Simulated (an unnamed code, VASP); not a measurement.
Na2H: VASP beside the unnamed code

File INCAR:

```
SYSTEM = Na2H
ALGO = Normal
EDIFF = 1E-7
EDIFFG = -0.04
ENCUT = 970
GGA = PE
GGA_COMPAT = .False.
IBRION = 2
ISIF = 3
ISMEAR = 0
LASPH = .True.
LCHARG = .False.
LREAL = .False.
LWAVE = .False.
NELM = 120
NELMIN = 4
NSW = 90
PREC = Accurate
SIGMA = 0.1
```

File KPOINTS:

```
k-points
0
Gamma
  6 6 8
  0 0 0
```

File POSCAR:

```
Na2H
1.0
    2.1026386200     -3.6418769300      0.0000000000
    2.1026386200      3.6418769300      0.0000000000
    0.0000000000      0.0000000000      2.1582207500
Na H
2 1
Direct
    0.0000000000      0.5000000000      0.0000000000
    0.5000000000      0.0000000000      0.0000000000
    0.5000000000      0.5000000000      0.0000000000
```

Input for the unnamed code:

```yaml
crystal:
  lattice:
    - [2.10263862, -3.64187693, 0.0]
    - [2.10263862, 3.64187693, 0.0]
    - [0.0, 0.0, 2.15822075]
  atoms:
    - { symbol: Na, position: [0.0, 0.5, 0.0] }
    - { symbol: Na, position: [0.5, 0.0, 0.0] }
    - { symbol: H, position: [0.5, 0.5, 0.0] }
basis:
  ecutwfc: 420
kpoints:
  mp_grid: { grid: [6, 6, 8] }
hamiltonian:
  xc: pbe
scf:
  occupations: { method: gaussian, width: 0.1 }
  lower_state_search: "off"
output:
  forces: true
  stress: true
  eigenvalues: true
relax:
  adjacent_minimum: "off"
  f_tol: 0.04
  max_steps: 70
  cell: { stress_tol: 0.4 }
```

Alike in both runs: task relaxation of cell and atoms; functional PBE; k mesh 6 × 6 × 8; occupations gaussian, width 0.1 eV; no spin polarisation.

|  | VASP | unnamed code |
| --- | --- | --- |
| version | VASP 6.6.1 | unnamed code |
| potentials or method | VASP PAW PBE potentials, release 64 (Na_sv, H), cutoff 970 eV | scalar-relativistic, plane waves, PAW |
| valence electrons in the cell | 19 | 19 |

The unnamed code gave:

* gap on the k mesh at the Fermi level, each at its own relaxed structure (eV): none
* relaxed volume (Å³/atom): 25.22
* relaxed cell length with the largest relative difference (Å): 3.492

Question: Estimate VASP's values.

Answer: gap on the k mesh at the Fermi level, each at its own relaxed structure (eV): none; relaxed volume (Å³/atom): 16.79; relaxed cell length with the largest relative difference (Å): 2.778.

A gap of «none» marks a metal or a gap that the smearing closes. One of these differences is far larger than is usual between the two programs; its cause wasn't traced.

The k mesh is coarse, so the values compare programs but aren't converged. Noted on VASP's run: the volume moved by over 15 %.

Run times:

|  | VASP | unnamed code |
| --- | --- | --- |
| wall time | not given | 45 s |
| run on | 1 core | 1 thread |
| processor | Intel Xeon 6975P-C (Granite Rapids) | Intel Xeon Platinum 8259CL (Skylake/Cascade Lake) |
| launch command | `mpirun -np 1 vasp_std > vasp.out` | `dft run input.yaml --threads 1 --pin off --max-ram 2048MiB --backend cpu --events-out ev --progress --plain --runs-dir out` |

Each run was timed once on a host shared with other jobs, which can slow it. The unnamed code's time covers its whole relaxation, of 21 steps. The unnamed code was a development build. These times show the scale of the cost.
